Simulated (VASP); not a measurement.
# GaSb (Cm) in VASP: single point with r2SCAN

Aim: the single point of GaSb with r2SCAN.

Everything below comes from runs of VASP 6.6.1. Logs are shortened: lines on timing, memory, paths and dates and some standing lists are left out, and cuts for length are marked.

## Step 1: The cell of the first run

Symmetry: Cm, No. 8, monoclinic system. Conventional cell: a = 7.493 Å, b = 4.326 Å, c = 4.326 Å, α = 90.00°, β = 125.26°, γ = 90.00°. Within 3.4 Å of Ga (site symmetry m) lie 4 Sb at 2.54 to 2.76 Å. Sb (site symmetry m) has 4 Ga at 2.54 to 2.76 Å within 3.4 Å.

## Step 2: Single point, r2SCAN

File POSCAR:

```
GaSb
1.0
    0.0000000000      3.0590000000      3.0590000000
    3.0590000000      0.0000000000      3.0590000000
    3.0590000000      3.0590000000      0.0000000000
Ga Sb
1 1
Direct
    0.0000000000      0.0000000000      0.0000000000
    0.2500000000      0.2500000000      0.2800000000
```

File INCAR.step1:

```
ALGO = Normal
EDIFF = 1E-5
ENCUT = 550
GGA = PE
GGA_COMPAT = False
ISMEAR = 0
LASPH = True
LCHARG = False
LREAL = False
LWAVE = True
NBANDS = 16
NELM = 120
PREC = Accurate
SIGMA = 0.01
```

File INCAR.step2:

```
ALGO = Normal
EDIFF = 1E-6
ENCUT = 550
GGA_COMPAT = False
ISIF = 2
ISMEAR = 0
ISTART = 1
LASPH = True
LCHARG = False
LMIXTAU = True
LREAL = False
LWAVE = False
METAGGA = R2SCAN
NBANDS = 16
NELM = 120
PREC = Accurate
SIGMA = 0.01
```

File KPOINTS:

```
k-points
0
Gamma
  4 4 4
```

Potentials or basis: VASP PAW PBE potentials, release 64 (Ga_d, Sb).

Launch:

```sh
$ cat potpaw_PBE.64/Ga_d/POTCAR potpaw_PBE.64/Sb/POTCAR > POTCAR
$ cp INCAR.step1 INCAR
$ mpirun -np 1 vasp_std > vasp.out
$ cp INCAR.step2 INCAR
$ mpirun -np 1 vasp_std > vasp.out
```

OUTCAR:

```text
EDIFF = 1E-6
   ENCUT = 550
   ISIF = 2
   ISMEAR = 0
   ISTART = 1
   LASPH = True
   LREAL = False
   METAGGA = R2SCAN
   NELM = 120
   PREC = Accurate

 ion  position               nearest neighbor table
   1  0.000  0.000  0.000-   2 2.54   2 2.65   2 2.65   2 2.76
   2  0.250  0.250  0.280-   1 2.54   1 2.65   1 2.65   1 2.76

  LATTYP: Found a face centered cubic cell.
 ALAT       =     6.1180000000

  Lattice vectors:

 A1 = (   0.0000000000,   3.0590000000,   3.0590000000)
 A2 = (   3.0590000000,   0.0000000000,   3.0590000000)
 A3 = (   3.0590000000,   3.0590000000,   0.0000000000)

Analysis of symmetry for initial positions (statically):
=====================================================================
 Subroutine PRICEL returns:
 Original cell was already a primitive cell.

 Routine SETGRP: Setting up the symmetry group for a
 face centered cubic supercell.

 Subroutine GETGRP returns: Found  2 space group operations
 (whereof  2 operations were pure point group operations)
 out of a pool of 48 trial point group operations.

The static configuration has the point symmetry C_1h.

Analysis of symmetry for dynamics (positions and initial velocities):
=====================================================================
 Subroutine PRICEL returns:
 Original cell was already a primitive cell.

 Routine SETGRP: Setting up the symmetry group for a
 face centered cubic supercell.

 Subroutine GETGRP returns: Found  2 space group operations
 (whereof  2 operations were pure point group operations)
 out of a pool of 48 trial point group operations.

The dynamic configuration has the point symmetry C_1h.

 Subroutine INISYM returns: Found  2 space group operations
 (whereof  2 operations are pure point group operations),
 and found     1 'primitive' translations

----------------------------------------------------------------------------------------

                                     Primitive cell

  volume of cell :      57.2491

  direct lattice vectors                    reciprocal lattice vectors
     0.000000000  3.059000000  3.059000000    -0.163452109  0.163452109  0.163452109
     3.059000000  0.000000000  3.059000000     0.163452109 -0.163452109  0.163452109
     3.059000000  3.059000000  0.000000000     0.163452109  0.163452109 -0.163452109

  length of vectors
     4.326079287  4.326079287  4.326079287     0.283107357  0.283107357  0.283107357

  position of ions in fractional coordinates (direct lattice)
     0.000000000  0.000000000  0.000000000
     0.250000000  0.250000000  0.280000000

  ion indices of the primitive-cell ions
   primitive index   ion index
                 1           1
                 2           2

----------------------------------------------------------------------------------------

 KPOINTS: k-points

Automatic generation of k-mesh.
 Grid dimensions read from file:
 generate k-points for:    4    4    4

 Generating k-lattice:

  Cartesian coordinates                     Fractional coordinates (reciprocal lattice)
    -0.040863027  0.040863027  0.040863027     0.250000000  0.000000000  0.000000000
     0.040863027 -0.040863027  0.040863027     0.000000000  0.250000000  0.000000000
     0.040863027  0.040863027 -0.040863027     0.000000000  0.000000000  0.250000000

  Length of vectors
     0.070776839  0.070776839  0.070776839

  Shift w.r.t. Gamma in fractional coordinates (k-lattice)
     0.000000000  0.000000000  0.000000000

 Subroutine IBZKPT returns following result:
 ===========================================

 Found     24 irreducible k-points:

 Following reciprocal coordinates:
            Coordinates               Weight
  0.000000  0.000000  0.000000      1.000000
  0.250000  0.000000  0.000000      4.000000
  0.000000  0.000000  0.250000      2.000000
  0.250000  0.250000  0.250000      2.000000
  0.500000  0.000000  0.000000      2.000000
  0.000000  0.000000  0.500000      1.000000
[... 16 lines left out ...]
 -0.250000  0.500000  0.250000      4.000000
  0.250000 -0.250000  0.500000      2.000000
   k-points           NKPTS =     24   k-points in BZ     NKDIM =     24   number of bands    NBANDS=     16
   number of dos      NEDOS =    301   number of ions     NIONS =      2
   total plane-waves  NPLWV =  46656
   dimension x,y,z NGX =    36 NGY =   36 NGZ =   36
   dimension x,y,z NGXF=    72 NGYF=   72 NGZF=   72
   ions per type =               1   1
   NGX,Y,Z   is equivalent  to a cutoff of  13.83, 13.83, 13.83 a.u.
   NGXF,Y,Z  is equivalent  to a cutoff of  27.67, 27.67, 27.67 a.u.
 SYSTEM =  unknown system
   PREC   = accura    normal or accurate (medium, high low for compatibility)
   ISTART =      1    job   : 0-new  1-cont  2-samecut
   ICHARG =      0    charge: 1-file 2-atom 10-const
   ISPIN  =      1    spin polarized calculation?
   LNONCOLLINEAR =      F non collinear calculations
   LSORBIT =      F    spin-orbit coupling
   LASPH  =      T    aspherical Exc in radial PAW
   ENCUT  =  550.0 eV  40.42 Ry    6.36 a.u.   8.27  8.27  8.27*2*pi/ulx,y,z
   NELM   =    120;   NELMIN=  2; NELMDL=  0     # of ELM steps
   EDIFF  = 0.1E-05   stopping-criterion for ELM
   LREAL  =      F    real-space projection
   EDIFFG = 0.1E-04   stopping-criterion for IOM
   NSW    =      0    number of steps for IOM
   IBRION =     -1    ionic relax: 0-MD 1-quasi-New 2-CG
   NFREE  =      0    steps in history (QN), initial steepest desc. (CG)
   ISIF   =      2    stress and relaxation
   ISYM   =      2    0-nonsym 1-usesym 2-fastsym
   POTIM  = 0.5000    time-step for ionic-motion
   TEBEG  =    0.0;   TEEND  =   0.0 temperature during run
   PSTRESS=    0.0 pullay stress
   NELECT =      18.0000    total number of electrons
   NUPDOWN=      -1.0000    fix difference up-down
   EMIN   =  10.00;   EMAX   =-10.00  energy-range for DOS
   EFERMI =   0.00;   METHOD = LEGACY
   ISMEAR =     0;   SIGMA  =   0.01  broadening in eV -4-tet -1-fermi 0-gaus
   EFERMI_NEDOS =   21; number of points for ismear=-14 and -15
   IALGO  =     38    algorithm
   IMIX   =      4    mixing-type and parameters
     AMIX     =   0.40;   BMIX     =  1.00
     AMIX_MAG =   1.60;   BMIX_MAG =  1.00
  volume/ion in A,a.u.               =      28.62       193.17
  Fermi-wavevector in a.u.,A,eV,Ry     =   1.113208  2.103657 16.860766  1.239231
  Thomas-Fermi vector in A             =   2.249790
   LORBIT       =      0    0 simple, 1 ext, 2 COOP (PROOUT), +10 PAW based schemes
   METAGGA = R2SCAN    functional components
   LHFCALC =     F    Hartree Fock is set to
   AEXX    =    0.0000 exact exchange contribution
   IVDW    =     0    specifies the selected vdW correction
   LEPSILON=     F    determine dielectric tensor
   LRPA    =     F    only Hartree local field effects (RPA)
 non-spin polarized calculation
 Gauss-broadening in eV      SIGMA  =   0.01
  energy-cutoff  :      550.00
  volume of cell :       57.25
 maximum number of plane-waves:      1700
 NGX is ok and might be reduce to    36
   NGX = 17   NGY = 17   NGZ = 17

 number of electron      18.0000005 magnetization

 Free energy of the ion-electron system (eV)
  ---------------------------------------------------
  ext. energy  EPLUGINS =         0.00000000
  ---------------------------------------------------
  free energy    TOTEN  =       -37.35089567 eV

  energy without entropy =      -37.35089566  energy(sigma->0) =      -37.35089566

 E-fermi :   5.1220     XC(G=0):  -9.7019

 val. band max:        5.0905180265   @ k =   0.0000   0.0000   0.0000
 cond. band min:       5.1535418827   @ k =   0.5000   0.5000   0.5000
 fundamental gap:      0.0630238562
 Fermi energy:         5.1220304970

 k-point     1 :       0.0000    0.0000    0.0000
  band No.  band energies     occupation
      1     -10.8630      2.00000
      2     -10.8456      2.00000
      3     -10.8419      2.00000
      4     -10.7916      2.00000
      5     -10.7915      2.00000
      6      -7.2188      2.00000
[... 8 lines left out ...]
     15      13.7209      0.00000
     16      13.7324      0.00000

 k-point     2 :       0.2500    0.0000    0.0000
  band No.  band energies     occupation
      1     -10.8687      2.00000
      2     -10.8461      2.00000
      3     -10.8367      2.00000
      4     -10.7922      2.00000
      5     -10.7913      2.00000
      6      -6.5713      2.00000
[... 8 lines left out ...]
     15      12.6590      0.00000
     16      12.8298      0.00000

 k-point     3 :       0.0000    0.0000    0.2500
  band No.  band energies     occupation
      1     -10.8752      2.00000
      2     -10.8369      2.00000
      3     -10.8339      2.00000
      4     -10.7927      2.00000
      5     -10.7926      2.00000
      6      -6.5416      2.00000
[... 8 lines left out ...]
     15      12.5398      0.00000
     16      12.6726      0.00000

 k-point     4 :       0.2500    0.2500    0.2500
  band No.  band energies     occupation
      1     -10.8679      2.00000
      2     -10.8464      2.00000
      3     -10.8412      2.00000
      4     -10.7919      2.00000
      5     -10.7912      2.00000
      6      -6.5996      2.00000
[... 8 lines left out ...]
     15      12.8180      0.00000
     16      12.9116      0.00000

 k-point     5 :       0.5000    0.0000    0.0000
  band No.  band energies     occupation
      1     -10.8805      2.00000
      2     -10.8409      2.00000
      3     -10.8331      2.00000
      4     -10.7919      2.00000
      5     -10.7898      2.00000
      6      -5.5058      2.00000
[... 8 lines left out ...]
     15      14.9958      0.00000
     16      15.4438      0.00000

 k-point     6 :       0.0000    0.0000    0.5000
  band No.  band energies     occupation
      1     -10.8870      2.00000
      2     -10.8292      2.00000
      3     -10.8274      2.00000
      4     -10.7929      2.00000
      5     -10.7925      2.00000
      6      -5.3527      2.00000
[... 8 lines left out ...]
     15      14.9184      0.00000
     16      15.2038      0.00000

 k-point     7 :       0.5000    0.5000    0.5000
  band No.  band energies     occupation
      1     -10.8802      2.00000
      2     -10.8435      2.00000
      3     -10.8378      2.00000
      4     -10.7917      2.00000
      5     -10.7898      2.00000
      6      -5.6334      2.00000
[... 8 lines left out ...]
     15      15.2275      0.00000
     16      15.4630      0.00000

 k-point     8 :       0.2500    0.2500    0.0000
  band No.  band energies     occupation
      1     -10.8778      2.00000
      2     -10.8373      2.00000
      3     -10.8320      2.00000
      4     -10.7972      2.00000
      5     -10.7893      2.00000
      6      -6.3391      2.00000
[... 8 lines left out ...]
     15      14.3832      0.00000
     16      14.5760      0.00000

 k-point     9 :       0.0000    0.2500    0.2500
  band No.  band energies     occupation
      1     -10.8791      2.00000
      2     -10.8402      2.00000
      3     -10.8291      2.00000
      4     -10.7972      2.00000
      5     -10.7892      2.00000
      6      -6.3404      2.00000
[... 8 lines left out ...]
     15      14.3902      0.00000
     16      14.5692      0.00000
[... 172 lines left out ...]
 k-point    19 :       0.2500    0.2500    0.5000
  band No.  band energies     occupation
      1     -10.8842      2.00000
      2     -10.8328      2.00000
      3     -10.8315      2.00000
      4     -10.7935      2.00000
      5     -10.7931      2.00000
      6      -5.6323      2.00000
[... 8 lines left out ...]
     15      13.8533      0.00000
     16      15.8754      0.00000

 k-point    20 :      -0.2500    0.5000   -0.2500
  band No.  band energies     occupation
      1     -10.8803      2.00000
      2     -10.8413      2.00000
      3     -10.8323      2.00000
      4     -10.7930      2.00000
      5     -10.7917      2.00000
      6      -5.6896      2.00000
[... 8 lines left out ...]
     15      13.9379      0.00000
     16      15.7867      0.00000

 k-point    21 :       0.5000    0.5000    0.0000
  band No.  band energies     occupation
      1     -10.8973      2.00000
      2     -10.8246      2.00000
      3     -10.8179      2.00000
      4     -10.8044      2.00000
      5     -10.7870      2.00000
      6      -4.6094      2.00000
[... 8 lines left out ...]
     15      16.0138      0.00000
     16      16.5573      0.00000

 k-point    22 :       0.0000    0.5000    0.5000
  band No.  band energies     occupation
      1     -10.8995      2.00000
      2     -10.8273      2.00000
      3     -10.8156      2.00000
      4     -10.8041      2.00000
      5     -10.7868      2.00000
      6      -4.6280      2.00000
[... 8 lines left out ...]
     15      16.1715      0.00000
     16      16.5710      0.00000

 k-point    23 :      -0.2500    0.5000    0.2500
  band No.  band energies     occupation
      1     -10.8920      2.00000
      2     -10.8306      2.00000
      3     -10.8216      2.00000
      4     -10.7980      2.00000
      5     -10.7910      2.00000
      6      -4.5720      2.00000
[... 8 lines left out ...]
     15      15.3840      0.00000
     16      16.7212      0.00000

 k-point    24 :       0.2500   -0.2500    0.5000
  band No.  band energies     occupation
      1     -10.8930      2.00000
      2     -10.8323      2.00000
      3     -10.8202      2.00000
      4     -10.7980      2.00000
      5     -10.7908      2.00000
      6      -4.5816      2.00000
[... 8 lines left out ...]
     15      15.4573      0.00000
     16      16.6575      0.00000

------------------------ aborting loop because EDIFF is reached ----------------------------------------

  FORCE on cell =-STRESS in cart. coord.  units (eV):
  Direction    XX          YY          ZZ          XY          YZ          ZX
  --------------------------------------------------------------------------------------
  -------------------------------------------------------------------------------------
  Total        0.3755853      0.3755853      0.4441086      0.2190091     -0.6000906     -0.6000907
  in kB       10.5111614     10.5111614     12.4288602      6.1292066    -16.7941867    -16.7941896
  external PRESSURE =      11.1503943 kB  Pullay stress =       0.0000000 kB

 VOLUME and BASIS-vectors are now :
 -----------------------------------------------------------------------------
  energy-cutoff  :      550.00
  volume of cell :       57.25
      direct lattice vectors                 reciprocal lattice vectors
     0.000000000  3.059000000  3.059000000    -0.163452109  0.163452109  0.163452109
     3.059000000  0.000000000  3.059000000     0.163452109 -0.163452109  0.163452109
     3.059000000  3.059000000  0.000000000     0.163452109  0.163452109 -0.163452109

 POSITION                                       TOTAL-FORCE (eV/Angst)
 -----------------------------------------------------------------------------------
      0.00000      0.00000      0.00000         0.780421      0.780421     -0.200828
      1.62127      1.62127      1.52950        -0.780421     -0.780421      0.200828
 -----------------------------------------------------------------------------------
    total drift:                                0.001056      0.001056     -0.000470

  FREE ENERGIE OF THE ION-ELECTRON SYSTEM (eV)
  ---------------------------------------------------
  free  energy   TOTEN  =       -37.3508956681 eV

  energy  without entropy=      -37.3508956595  energy(sigma->0) =      -37.35089566
```

Wall time 85 s (1 thread of AMD EPYC 7R13 (Zen 3), shared host); peak memory 0.19 GiB.

Results:

- Free energy: -37.3509 eV
- Pressure: 1.1 GPa
- Largest force: 1.122 eV/Å
- Band gap on the k mesh: 0.06 eV (least direct gap 0.09 eV)

Forces on the atoms (eV/Å):
```
Ga   0.780  0.780 -0.201
Sb  -0.780 -0.780  0.201
```

Caveat: the k points lie up to 0.44 Å⁻¹ apart; semilocal functionals underestimate gaps, and a narrow one can read as zero; the PAW data sets were made with another functional, which shifts forces and pressure a little; spin-orbit coupling is left out, which moves the levels of the heavy elements. A k mesh can miss the band edges.
